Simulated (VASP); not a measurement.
# Pd (Fm-3m) in VASP: a series of runs, part 2 of 2

VASP 6.6.1.

**3. Relaxation of cell and atoms, PBEsol**

This run uses another cell than the first one, of 14.74 Å³/atom.

INCAR

```
SYSTEM = Pd
PREC = Accurate ; ENCUT = 500
EDIFF = 1E-7 ; ISMEAR = 0
SIGMA = 0.1 ; LREAL = .FALSE.
LASPH = .TRUE. ; NELM = 120
ALGO = Normal ; ISIF = 3
LWAVE = .FALSE. ; LCHARG = .FALSE.
GGA = PS ; IBRION = 2
NSW = 100 ; EDIFFG = -0.005
GGA_COMPAT = .FALSE. ; NELMIN = 4
```

KPOINTS

```
Automatic mesh
0
G
  18 18 18
  0 0 0
```

POSCAR

```
Pd
1.0
    0.0000000000      1.9460218393      1.9460218393
    1.9460218393      0.0000000000      1.9460218393
    1.9460218393      1.9460218393      0.0000000000
Pd
1
Direct
    0.0000000000      0.0000000000      0.0000000000
```

Potentials or basis: VASP PAW PBE potentials, release 64 (Pd).

Run with:

```sh
$ cat potpaw_PBE.64/Pd/POTCAR > POTCAR
$ mpirun -np 1 vasp_std > vasp.out
```

OUTCAR:

```text
SYSTEM = Pd
   PREC = Accurate
   ENCUT = 500
   EDIFF = 1E-7
   ISMEAR = 0
   LREAL = .FALSE.
   LASPH = .TRUE.
   NELM = 120
   ISIF = 3
   GGA = PS
   IBRION = 2
   NSW = 100
   EDIFFG = -0.005
   NELMIN = 4

 ion  position               nearest neighbor table
   1  0.000  0.000  0.000-

  LATTYP: Found a face centered cubic cell.
 ALAT       =     3.8920436786

  Lattice vectors:

 A1 = (   0.0000000000,   1.9460218393,   1.9460218393)
 A2 = (   1.9460218393,   0.0000000000,   1.9460218393)
 A3 = (   1.9460218393,   1.9460218393,   0.0000000000)

Analysis of symmetry for initial positions (statically):
=====================================================================
 Subroutine PRICEL returns:
 Original cell was already a primitive cell.

 Routine SETGRP: Setting up the symmetry group for a
 face centered cubic supercell.

 Subroutine GETGRP returns: Found 48 space group operations
 (whereof 48 operations were pure point group operations)
 out of a pool of 48 trial point group operations.

The static configuration has the point symmetry O_h .

Analysis of symmetry for dynamics (positions and initial velocities):
=====================================================================
 Subroutine PRICEL returns:
 Original cell was already a primitive cell.

 Routine SETGRP: Setting up the symmetry group for a
 face centered cubic supercell.

 Subroutine GETGRP returns: Found 48 space group operations
 (whereof 48 operations were pure point group operations)
 out of a pool of 48 trial point group operations.

The dynamic configuration has the point symmetry O_h .

 Subroutine INISYM returns: Found 48 space group operations
 (whereof 48 operations are pure point group operations),
 and found     1 'primitive' translations

----------------------------------------------------------------------------------------

                                     Primitive cell

  volume of cell :      14.7392

  direct lattice vectors                    reciprocal lattice vectors
     0.000000000  1.946021839  1.946021839    -0.256934424  0.256934424  0.256934424
     1.946021839  0.000000000  1.946021839     0.256934424 -0.256934424  0.256934424
     1.946021839  1.946021839  0.000000000     0.256934424  0.256934424 -0.256934424

  length of vectors
     2.752090478  2.752090478  2.752090478     0.445023476  0.445023476  0.445023476

  position of ions in fractional coordinates (direct lattice)
     0.000000000  0.000000000  0.000000000

  ion indices of the primitive-cell ions
   primitive index   ion index
                 1           1

----------------------------------------------------------------------------------------

 KPOINTS: Automatic mesh

Automatic generation of k-mesh.
 Grid dimensions read from file:
 generate k-points for:   18   18   18

 Generating k-lattice:

  Cartesian coordinates                     Fractional coordinates (reciprocal lattice)
    -0.014274135  0.014274135  0.014274135     0.055555556  0.000000000  0.000000000
     0.014274135 -0.014274135  0.014274135     0.000000000  0.055555556  0.000000000
     0.014274135  0.014274135 -0.014274135     0.000000000  0.000000000  0.055555556

  Length of vectors
     0.024723526  0.024723526  0.024723526

  Shift w.r.t. Gamma in fractional coordinates (k-lattice)
     0.000000000  0.000000000  0.000000000

 Subroutine IBZKPT returns following result:
 ===========================================

 Found    195 irreducible k-points:

 Following reciprocal coordinates:
            Coordinates               Weight
  0.000000  0.000000  0.000000      1.000000
  0.055556  0.000000  0.000000      8.000000
  0.111111  0.000000  0.000000      8.000000
  0.166667  0.000000  0.000000      8.000000
  0.222222  0.000000  0.000000      8.000000
  0.277778  0.000000  0.000000      8.000000
[... 16 lines left out ...]
 -0.277778  0.055556  0.000000     24.000000
 -0.222222  0.055556  0.000000     24.000000
 [... further k-points ...]
   k-points           NKPTS =    195   k-points in BZ     NKDIM =    195   number of bands    NBANDS=      9
   number of dos      NEDOS =    301   number of ions     NIONS =      1
   total plane-waves  NPLWV =   8000
   dimension x,y,z NGX =    20 NGY =   20 NGZ =   20
   dimension x,y,z NGXF=    40 NGYF=   40 NGZF=   40
   ions per type =               1
   NGX,Y,Z   is equivalent  to a cutoff of  12.08, 12.08, 12.08 a.u.
   NGXF,Y,Z  is equivalent  to a cutoff of  24.16, 24.16, 24.16 a.u.
 SYSTEM =  Pd
   PREC   = accura    normal or accurate (medium, high low for compatibility)
   ISTART =      0    job   : 0-new  1-cont  2-samecut
   ICHARG =      2    charge: 1-file 2-atom 10-const
   ISPIN  =      1    spin polarized calculation?
   LNONCOLLINEAR =      F non collinear calculations
   LSORBIT =      F    spin-orbit coupling
   LASPH  =      T    aspherical Exc in radial PAW
   ENCUT  =  500.0 eV  36.75 Ry    6.06 a.u.   5.02  5.02  5.02*2*pi/ulx,y,z
   NELM   =    120;   NELMIN=  4; NELMDL= -5     # of ELM steps
   EDIFF  = 0.1E-06   stopping-criterion for ELM
   LREAL  =      F    real-space projection
   EDIFFG = -.5E-02   stopping-criterion for IOM
   NSW    =    100    number of steps for IOM
   IBRION =      2    ionic relax: 0-MD 1-quasi-New 2-CG
   NFREE  =      1    steps in history (QN), initial steepest desc. (CG)
   ISIF   =      3    stress and relaxation
   ISYM   =      2    0-nonsym 1-usesym 2-fastsym
   POTIM  = 0.5000    time-step for ionic-motion
   TEBEG  =    0.0;   TEEND  =   0.0 temperature during run
   PSTRESS=    0.0 pullay stress
   NELECT =      10.0000    total number of electrons
   NUPDOWN=      -1.0000    fix difference up-down
   EMIN   =  10.00;   EMAX   =-10.00  energy-range for DOS
   EFERMI =   0.00;   METHOD = LEGACY
   ISMEAR =     0;   SIGMA  =   0.10  broadening in eV -4-tet -1-fermi 0-gaus
   EFERMI_NEDOS =   21; number of points for ismear=-14 and -15
   IALGO  =     38    algorithm
   IMIX   =      4    mixing-type and parameters
     AMIX     =   0.40;   BMIX     =  1.00
     AMIX_MAG =   1.60;   BMIX_MAG =  1.00
  volume/ion in A,a.u.               =      14.74        99.46
  Fermi-wavevector in a.u.,A,eV,Ry     =   1.438524  2.718416 28.155235  2.069351
  Thomas-Fermi vector in A             =   2.557481
   LORBIT       =      0    0 simple, 1 ext, 2 COOP (PROOUT), +10 PAW based schemes
   GGA     = PS    functional components
   LHFCALC =     F    Hartree Fock is set to
   AEXX    =    0.0000 exact exchange contribution
   IVDW    =     0    specifies the selected vdW correction
   LEPSILON=     F    determine dielectric tensor
   LRPA    =     F    only Hartree local field effects (RPA)
 conjugate gradient relaxation of ions
 non-spin polarized calculation
 Gauss-broadening in eV      SIGMA  =   0.10
  energy-cutoff  :      500.00
  volume of cell :       14.74
 maximum number of plane-waves:       388
   NGX =  9   NGY =  9   NGZ =  9

--------------------------------------- Ionic step        1  -------------------------------------------

 number of electron      10.0000000 magnetization

 number of electron       9.9999999 magnetization

 Free energy of the ion-electron system (eV)
  ---------------------------------------------------
  ext. energy  EPLUGINS =         0.00000000
  ---------------------------------------------------
  free energy    TOTEN  =        -5.96757391 eV

  energy without entropy =       -5.95585410  energy(sigma->0) =       -5.96171401

------------------------ aborting loop because EDIFF is reached ----------------------------------------

  FORCE on cell =-STRESS in cart. coord.  units (eV):
  Direction    XX          YY          ZZ          XY          YZ          ZX
  --------------------------------------------------------------------------------------
  -------------------------------------------------------------------------------------
  Total       -0.2639134     -0.2639134     -0.2639134      0.0000000      0.0000000      0.0000000
  in kB      -28.6879080    -28.6879080    -28.6879080      0.0000000      0.0000000      0.0000000
  external PRESSURE =     -28.6879080 kB  Pullay stress =       0.0000000 kB
[... 22 lines left out ...]
--------------------------------------- Ionic step        2  -------------------------------------------

 number of electron      10.0000005 magnetization

 E-fermi :  10.3041     XC(G=0): -13.6251

 val. band max:       10.3037127797   @ k =  -0.4444   0.3889   0.1111
 cond. band min:      10.3063633352   @ k =   0.5000   0.1111   0.0000
 fundamental gap:      0.0026505555
 Fermi energy:        10.3040923622

 k-point     1 :       0.0000    0.0000    0.0000
  band No.  band energies     occupation
      1       2.7479      2.00000
      2       7.2596      2.00000
      3       7.2596      2.00000
      4       7.2596      2.00000
      5       9.0005      2.00000
      6       9.0005      2.00000
      7      27.4351      0.00000
      8      32.4317      0.00000
      9      32.4317      0.00000
[... 310 lines left out ...]
--------------------------------------- Ionic step        3  -------------------------------------------

 number of electron      10.0000002 magnetization

 Free energy of the ion-electron system (eV)
  ---------------------------------------------------
  ext. energy  EPLUGINS =         0.00000000
  ---------------------------------------------------
  free energy    TOTEN  =        -5.96953429 eV

  energy without entropy =       -5.95805602  energy(sigma->0) =       -5.96379515

 E-fermi :   9.8854     XC(G=0): -13.4759

 val. band max:        9.8842549459   @ k =  -0.4444   0.3889   0.1111
 cond. band min:       9.8861409432   @ k =   0.5000   0.1111   0.0000
 fundamental gap:      0.0018859973
 Fermi energy:         9.8854364829

 k-point     1 :       0.0000    0.0000    0.0000
  band No.  band energies     occupation
      1       2.5218      2.00000
      2       6.9568      2.00000
      3       6.9568      2.00000
      4       6.9568      2.00000
      5       8.6314      2.00000
      6       8.6314      2.00000
      7      27.0150      0.00000
      8      31.8738      0.00000
      9      31.8738      0.00000
[... 304 lines left out ...]
  FREE ENERGIE OF THE ION-ELECTRON SYSTEM (eV)
  ---------------------------------------------------
  free  energy   TOTEN  =        -5.9695342861 eV

  energy  without entropy=       -5.9580560213  energy(sigma->0) =       -5.96379515

 reached required accuracy - stopping structural energy minimisation
```

CONTCAR:

```text
Pd
   1.00000000000000
     0.0000000000000000    1.9365645831137692    1.9365645831137692
     1.9365645831137692   -0.0000000000000000    1.9365645831137692
     1.9365645831137692    1.9365645831137692   -0.0000000000000000
  Pd
     1
Direct
     0.0000000000000000    0.0000000000000000    0.0000000000000000

  0.00000000E+00  0.00000000E+00  0.00000000E+00
```

It took 29 s on 1 thread of Intel Xeon 8481C, shared host; peak memory 0.15 GiB.

What came out:

* Free energy: -5.9695 eV
* Relaxed volume: 14.53 Å³/atom
* Relaxed cell: a = 2.739 Å, b = 2.739 Å, c = 2.739 Å, α = 60.00°, β = 60.00°, γ = 60.00°
* Space group after relaxing (to 0.1 Å): Fm-3m (No. 225)
* Energy gained by relaxing: 2.0 meV/atom
* Ionic steps: 3
* Pressure after relaxing: 0.0 GPa
* Band gap on the k mesh: zero (bands 5 and 6 overlap by 1.63 eV)

Step by step:
| step | energy change (eV) | largest force (eV/Å) | pressure (GPa) | volume (Å³) |
| --- | --- | --- | --- | --- |
| 1 | 0.0000 | 0.0000 | -2.87 | 14.74 |
| 2 | 0.0034 | 0.0000 | 5.18 | 14.18 |
| 3 | -0.0020 | 0.0000 | -0.01 | 14.53 |

Final structure:
```
Pd
1.0
     0.00000    1.93656    1.93656
     1.93656    0.00000    1.93656
     1.93656    1.93656    0.00000
Pd
1
Direct
  0.00000 0.00000 0.00000
```

Caveat: the PAW data sets were made with another functional, which shifts forces and pressure a little.

**4. Single point, PBEsol**

This run uses another cell than the first one, of 14.74 Å³/atom.

INCAR

```
  PREC = Accurate
  ENCUT = 500
  EDIFF = 1E-6
  ISMEAR = 0
  SIGMA = 0.1
  LREAL = False
  LASPH = True
  NELM = 120
  ALGO = Normal
  ISIF = 2
  LWAVE = False
  LCHARG = False
  GGA = PS
  NBANDS = 11
  GGA_COMPAT = False
```

KPOINTS

```
regular mesh
0
Gamma
  8 8 8
```

POSCAR is that of step 3.

Potentials or basis: VASP PAW PBE potentials, release 64 (Pd).

Run with:

```sh
$ cat potpaw_PBE.64/Pd/POTCAR > POTCAR
$ mpirun -np 1 vasp_std > vasp.out
```

OUTCAR:

```text
PREC = Accurate
   ENCUT = 500
   EDIFF = 1E-6
   ISMEAR = 0
   LREAL = False
   LASPH = True
   NELM = 120
   ISIF = 2
   GGA = PS

 ion  position               nearest neighbor table
   1  0.000  0.000  0.000-

  LATTYP: Found a face centered cubic cell.
 ALAT       =     3.8920436786

  Lattice vectors:

 A1 = (   0.0000000000,   1.9460218393,   1.9460218393)
 A2 = (   1.9460218393,   0.0000000000,   1.9460218393)
 A3 = (   1.9460218393,   1.9460218393,   0.0000000000)

Analysis of symmetry for initial positions (statically):
[... 508 lines left out ...]
      5       9.5173      1.99842
      6      14.4447      0.00000
      7      16.9721      0.00000
      8      25.2475      0.00000
      9      25.5432      0.00000
     10      30.7500      0.00000
     11      35.9155      0.00000

 [... further k-points ...]
[... 5 lines left out ...]
  --------------------------------------------------------------------------------------
  -------------------------------------------------------------------------------------
  Total       -0.1744908     -0.1744908     -0.1744908      0.0000000     -0.0000000      0.0000000
  in kB      -18.9674984    -18.9674984    -18.9674984      0.0000000     -0.0000000      0.0000000
  external PRESSURE =     -18.9674984 kB  Pullay stress =       0.0000000 kB

 VOLUME and BASIS-vectors are now :
 -----------------------------------------------------------------------------
  energy-cutoff  :      500.00
  volume of cell :       14.74
      direct lattice vectors                 reciprocal lattice vectors
     0.000000000  1.946021839  1.946021839    -0.256934424  0.256934424  0.256934424
     1.946021839  0.000000000  1.946021839     0.256934424 -0.256934424  0.256934424
     1.946021839  1.946021839  0.000000000     0.256934424  0.256934424 -0.256934424

 POSITION                                       TOTAL-FORCE (eV/Angst)
 -----------------------------------------------------------------------------------
      0.00000      0.00000      0.00000        -0.000000     -0.000000      0.000000
 -----------------------------------------------------------------------------------
    total drift:                                0.000000     -0.000000     -0.000000

  FREE ENERGIE OF THE ION-ELECTRON SYSTEM (eV)
  ---------------------------------------------------
  free  energy   TOTEN  =        -5.9400195753 eV

  energy  without entropy=       -5.9276732926  energy(sigma->0) =       -5.93384643
```

OSZICAR:

```text
N       E                     dE             d eps       ncg     rms          rms(c)
DAV:   1     0.402874533348E+02    0.40287E+02   -0.49486E+03   646   0.829E+02
DAV:   2    -0.578044468196E+01   -0.46068E+02   -0.44946E+02   739   0.179E+02
DAV:   3    -0.631310491429E+01   -0.53266E+00   -0.52824E+00   749   0.205E+01
DAV:   4    -0.631545854736E+01   -0.23536E-02   -0.23533E-02   766   0.148E+00
DAV:   5    -0.631548380666E+01   -0.25259E-04   -0.25259E-04   829   0.137E-01    0.842E+00
DAV:   6    -0.595247161466E+01    0.36301E+00   -0.16265E+00   770   0.104E+01    0.383E+00
DAV:   7    -0.594463573158E+01    0.78359E-02   -0.23897E-02   772   0.952E-01    0.214E+00
DAV:   8    -0.594003327950E+01    0.46025E-02   -0.12786E-03   776   0.316E-01    0.415E-02
DAV:   9    -0.594001598121E+01    0.17298E-04   -0.15896E-04   912   0.999E-02    0.116E-02
DAV:  10    -0.594001994914E+01   -0.39679E-05   -0.18641E-06   796   0.127E-02    0.722E-03
DAV:  11    -0.594001957532E+01    0.37382E-06   -0.62277E-07   514   0.603E-03
   1 F= -.59400196E+01 E0= -.59338464E+01  d E =-.123463E-01
```

Wall time 4.1 s (1 thread of Intel Xeon (Emerald Rapids), shared host); peak memory 0.12 GiB.

What came out:

```yaml
Free_energy: -5.9400 eV
Pressure: -1.9 GPa
Band_gap_on_the_k_mesh: zero (bands 5 and 6 overlap by 1.60 eV)
```

Caveat: the PAW data sets were made with another functional, which shifts forces and pressure a little.

**5. Summary**

| task | cell | k mesh | gap on the mesh (eV) | pressure (GPa) |
| --- | --- | --- | --- | --- |
| single point | a = 2.740 Å, angles 60.0°, 1 atom | 18 × 18 × 18 | none | -0.3 |
| relaxation of cell and atoms | relaxed from a = 2.752 Å, angles 60.0°, 1 atom | 18 × 18 × 18 | none | 0.0 |
| single point | a = 2.752 Å, angles 60.0°, 1 atom | 8 × 8 × 8 | none | -1.9 |

Alike in all rows: level PBEsol; potentials or basis VASP PAW PBE potentials, release 64 (Pd); no spin polarisation; cutoff (eV) 500; smearing gaussian 0.1 eV.

Caveats: the PAW data sets were made with another functional, which shifts forces and pressure a little.

Total energies depend on the potentials used, so only differences within one code and one set of settings carry meaning.

The gap in the log of VASP goes by the Fermi energy; the results here count the filled bands.